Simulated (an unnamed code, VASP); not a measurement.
# One calculation of AlIn2Sb3, two programs

```
CELL_PARAMETERS angstrom
5.82192 0.00000 0.00000
0.00000 5.82192 0.00000
0.00000 0.00000 5.72597
ATOMIC_POSITIONS crystal
Al 0.00000 0.00000 0.50000
In 0.00000 0.50000 0.50000
In 0.50000 0.00000 0.50000
Sb 0.00000 0.00000 0.00000
Sb 0.50000 0.50000 0.50000
Sb 0.50000 0.50000 0.00000
```

Alike in both runs: functional PBE; k mesh 4 × 4 × 4; occupations gaussian, width 0.1 eV; no spin polarisation.

The unnamed code relaxed the structure, and its values are those at the end. VASP's run is a single point on that final structure, the one shown.

|  | VASP | unnamed code |
| --- | --- | --- |
| version | VASP 6.6.1 | unnamed code |
| potentials or method | VASP PAW PBE potentials, release 64 (Al, In_d, Sb) | scalar-relativistic, plane waves, PAW |
| plane-wave cutoff (eV) | 520 | 420 |
| valence electrons in the cell | 44 | 74 |

|  | VASP | unnamed code | unnamed code less VASP |
| --- | --- | --- | --- |
| gap on the k mesh at the Fermi level (eV) | none | none | - |
| pressure (GPa) | -0.2 | -0.2 | +0.01 |

A gap of «none» marks a metal or a gap that the smearing closes. With one functional, cell and mesh, what is left measures potentials, basis and numerics. VASP's potentials hold 44 valence electrons a cell and the unnamed code's 74, so a difference there can come from the potentials and not from the codes.

Spin-orbit coupling is off throughout.

Time and hardware:

|  | unnamed code | VASP |
| --- | --- | --- |
| wall time | 99 s | not given |
| run on | 1 thread | 1 core |
| processor | Intel Xeon at 2.5 GHz (Skylake/Cascade Lake) | Intel Xeon Platinum 8259CL (Skylake/Cascade Lake) |
| launch command | `dft run input.yaml --threads 1 --pin off --max-ram 2560MiB --backend cpu --events-out ev --progress --plain --runs-dir out` | `mpirun -np 1 vasp_std > vasp.out` |

Each run was timed once on a shared host, so it is rough. The unnamed code's time covers its whole relaxation, of 4 steps. The unnamed code was a development build. These times show the scale of the cost.
